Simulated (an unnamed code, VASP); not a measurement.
**CaCO4: VASP beside the unnamed code**

```
Ca C O
1.0
     0.00000    4.97682    0.00000
     4.97682    0.00000    0.00000
     2.48841    2.48841   -5.39824
Ca C O
2 2 8
Direct
  0.87500 0.62500 0.75000
  0.12500 0.37500 0.25000
  0.37500 0.12500 0.75000
  0.62500 0.87500 0.25000
  0.21970 0.36470 0.56820
  0.86470 0.21210 0.06820
  0.71210 0.06710 0.56820
  0.56710 0.71970 0.06820
  0.78030 0.63530 0.43180
  0.13530 0.78790 0.93180
  0.28790 0.93290 0.43180
  0.43290 0.28030 0.93180
```

Alike in both runs: task single point; functional r2SCAN; k mesh 6 × 6 × 6; occupations methfessel-paxton of order 1, width 0.1329 eV; no spin polarisation.

|  | VASP | unnamed code |
| --- | --- | --- |
| version | VASP 6.6.1 | unnamed code |
| potentials or method | VASP PAW PBE potentials, release 64 (Ca_sv, C, O) | PAW plane waves |
| plane-wave cutoff (eV) | 520 | 500 |
| valence electrons in the cell | 76 | 76 |

|  | VASP | unnamed code | unnamed code less VASP |
| --- | --- | --- | --- |
| pressure (GPa) | -22.7 | -23.5 | -0.81 |
| traceless stress, the component that is largest in VASP (GPa) | 6.72 | 6.56 | -0.165 |
| rms of the force components (eV/Å) | 2.860 | 2.859 | -0.0016 |

VASP's potentials were made for PBE, not for r2SCAN. Atom by atom the forces differ by 0.010 eV/Å (rms over components).

How long it took:

|  | VASP | unnamed code |
| --- | --- | --- |
| wall time | not given | 113 s |
| run on | 1 core | 1 thread |
| processor | Intel Xeon Platinum 8559C (Emerald Rapids) | Intel Xeon Platinum 8488C (Sapphire Rapids) |
| launch command | `mpirun -np 1 vasp_std > vasp.out` | `dft run input.yaml --threads 1 --pin off --max-ram 2560MiB --backend cpu --events-out ev --progress --plain --runs-dir out` |

Each run was timed once on a shared host, so it is rough. A time includes anything else that the run computed. The unnamed code was a development build. These times show the scale of the cost.
